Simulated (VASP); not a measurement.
A run of VASP 6.6.1 is set up as follows.

Contents of INCAR:

```
SYSTEM = C
PREC = Accurate
ENCUT = 520
EDIFF = 1E-6
ISMEAR = 0
SIGMA = 0.1
LREAL = .False.
LASPH = .True.
NELM = 120
ALGO = Normal
ISIF = 2
LWAVE = .False.
LCHARG = .False.
LDIPOL = .True.
IDIPOL = 3
DIPOL = 0.5 0.5 0.500
GGA = PE
NBANDS = 11
GGA_COMPAT = .False.
NELMDL = -8
```

KPOINTS

```
Automatic mesh
0
Gamma
  21 21 1
  0 0 0
```

File POSCAR:

```
C
1.0
    2.2200000000      0.0000000000      0.0000000000
   -1.1100000000      1.9225763964      0.0000000000
    0.0000000000      0.0000000000     28.0000000000
C
2
Direct
    0.3333333333      0.6666666667      0.5178571429
    0.6666666667      0.3333333333      0.4821428571
```

Potentials or basis: VASP PAW PBE potentials, release 64 (C).

The run is started by

```bash
$ cat potpaw_PBE.64/C/POTCAR > POTCAR
$ mpirun -np 1 vasp_std > vasp.out
```

Question: Predict the band gap on the k mesh.

Answer: Zero (bands 4 and 5 overlap by 4.71 eV).

Question: Estimate the largest force.

Answer: 4.792 eV/Å.

Forces on the atoms (eV/Å):
```
C    0.000  0.000 -4.792
C    0.000  0.000  4.792
```

Run time: the PBE single point behind this (2 atoms in its input) took 97 s (wall time) on one MPI rank of Intel Xeon 8481C. The host was shared, so the time is rough.
